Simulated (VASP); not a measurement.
Set up this calculation in VASP 6.6.1, as the native input.

```
Task                   : single point
Functional             : PBEsol
Potentials or basis    : VASP PAW PBE potentials, release 64 (Cs_sv)
Cutoff                 : 500 eV
k mesh                 : 4 × 4 × 4
Occupations            : gaussian, width 0.1 eV
Spin                   : no spin polarisation
Dipole correction      : no
Further INCAR settings : ALGO = Normal; EDIFF = 1e-06; NBANDS = 10
```

The structure of Cs lies in POSCAR:

```
Cs
1.0
   -3.1284650614      3.1284650614      3.1284650614
    3.1284650614     -3.1284650614      3.1284650614
    3.1284650614      3.1284650614     -3.1284650614
Cs
1
Direct
    0.0000000000      0.0000000000      0.0000000000
```

These files were run (other wordings do the same):

INCAR

```
SYSTEM = Cs
PREC     = Accurate       ! precision mode
ENCUT    = 500            ! plane-wave cutoff, eV
EDIFF    = 1E-6           ! SCF threshold, eV
ISMEAR   = 0              ! smearing method
SIGMA    = 0.1            ! smearing width, eV
LREAL    = .False.        ! projectors in reciprocal space
LASPH    = .True.         ! aspherical terms in the spheres
NELM     = 120            ! most SCF steps
ALGO     = Normal         ! electronic algorithm
ISIF     = 2              ! what is computed and relaxed
LWAVE    = .False.        ! write WAVECAR
LCHARG   = .False.        ! write CHGCAR
GGA      = PS             ! functional
NBANDS   = 10             ! bands
GGA_COMPAT= .False.
```

KPOINTS

```
regular mesh
0
Gamma
  4 4 4
  0 0 0
```

Potentials or basis: VASP PAW PBE potentials, release 64 (Cs_sv).

Launch:

```bash
$ cat potpaw_PBE.64/Cs_sv/POTCAR > POTCAR
$ mpirun -np 1 vasp_std > vasp.out
```

Results of the run:

```
Pressure               : -0.2 GPa
Band gap on the k mesh : zero (an odd number of electrons rules out a gap without spin polarisation)
```

Caveat: the PAW data sets were made with another functional, which shifts forces and pressure a little; spin-orbit coupling is left out, which moves the levels of the heavy elements.

It took 11 s on 1 thread of Intel Xeon 8481C (shared host), peak memory 0.22 GiB.
